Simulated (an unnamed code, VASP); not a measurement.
# One calculation of Si2Sn5, two programs

```xyz
7
Lattice="-4.0109 4.0109 2.6885 4.0109 -4.0109 2.6885 4.0109 4.0109 -2.6885" Properties=species:S:1:pos:R:3 pbc="T T T"
Si    0.0000    4.0109    0.0000
Si    4.0109    0.0000    0.0000
Sn    1.5995    1.5995    2.6885
Sn    2.4114    2.4114    0.0000
Sn   -1.5995    1.5995    2.6885
Sn    1.5995   -1.5995    2.6885
Sn    0.0000    0.0000    0.0000
```

Alike in both runs: task relaxation of cell and atoms; functional PBE; k mesh 8 × 8 × 8; occupations gaussian, width 0.1 eV; no spin polarisation.

```csv
,VASP,unnamed code
version,VASP 6.6.1,unnamed code
potentials or method,"VASP PAW PBE potentials, release 64 (Si, Sn_d)","scalar-relativistic, plane waves, PAW"
plane-wave cutoff (eV),600,420
valence electrons in the cell,78,78
```

The unnamed code gave:

| Item | Value |
| --- | --- |
| gap on the k mesh at the Fermi level, each at its own relaxed structure (eV) | none |
| relaxed volume (Å³/atom) | 25.13 |
| relaxed length of the cell vector where the two differ most in proportion (Å) | 6.285 |

Which values does VASP return?

gap on the k mesh at the Fermi level, each at its own relaxed structure (eV): none; relaxed volume (Å³/atom): 25.11; relaxed length of the cell vector where the two differ most in proportion (Å): 6.284.

A gap of «none» marks a metal or a gap that the smearing closes.

Time and hardware:

|  | VASP | unnamed code |
| --- | --- | --- |
| wall time | not given | 166 s |
| run on | 1 core | 1 thread |
| processor | virtual AMD Turin | Intel Xeon Platinum 8259CL (Skylake/Cascade Lake) |
| launch command | `mpirun -np 1 vasp_std > vasp.out` | `dft run input.yaml --threads 1 --pin off --max-ram 2560MiB --backend cpu --events-out ev --progress --plain --runs-dir out` |

Each time is that of a single run on a host shared with other jobs, which can slow it. The unnamed code's time covers its whole relaxation, of 6 steps. The unnamed code was a development build. These times show the scale of the cost.
